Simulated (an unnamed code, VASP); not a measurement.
**Two plane-wave programs on Li2S**

```xyz
3
Lattice="0.0000 2.8540 2.8540 2.8540 0.0000 2.8540 2.8540 2.8540 0.0000" Properties=species:S:1:pos:R:3 pbc="T T T"
Li    1.4270    1.4270    1.4270
Li    4.2810    4.2810    4.2810
S     0.0000    0.0000    0.0000
```

Alike in both runs: task single point; functional r2SCAN50; k mesh 4 × 4 × 4; occupations gaussian, width 0.05 eV; no spin polarisation.

```csv
,VASP,unnamed code
version,VASP 6.6.1,unnamed code
potentials or method,"VASP PAW PBE potentials, release 64 (Li_sv, S)","scalar-relativistic, plane waves, PAW"
plane-wave cutoff (eV),720,500
valence electrons in the cell,12,12
```

The unnamed code gave:

| Property | Result |
| --- | --- |
| gap on the k mesh at the Fermi level (eV) | 6.78 |
| least direct gap on the mesh (eV) | 7.86 |
| pressure (GPa) | -1.2 |

Task: Estimate VASP's values.

Result: gap on the k mesh at the Fermi level (eV): 6.83; least direct gap on the mesh (eV): 7.92; pressure (GPa): -1.5.

VASP's potentials were made for PBE, not for r2SCAN50. The unnamed code's warnings: stress exchange threshold loose, stress scf threshold loose.

The k mesh is coarse, so the values compare programs but aren't converged.

Time and hardware:

|  | VASP | unnamed code |
| --- | --- | --- |
| wall time | not given | 7.2 s |
| run on | 1 core | 4 threads |
| processor | Intel Xeon Platinum 8488C (Sapphire Rapids) | Arm Neoverse N1 |
| launch command | `mpirun -np 1 vasp_std > vasp.out` | `dft run input.yaml --threads 4 --pin off --max-ram 8192MiB --backend cpu --events-out ev --progress --plain --runs-dir out` |

Each run was timed once on a host shared with other jobs, which can slow it. A run may also have computed things that aren't shown. The unnamed code was a development build.
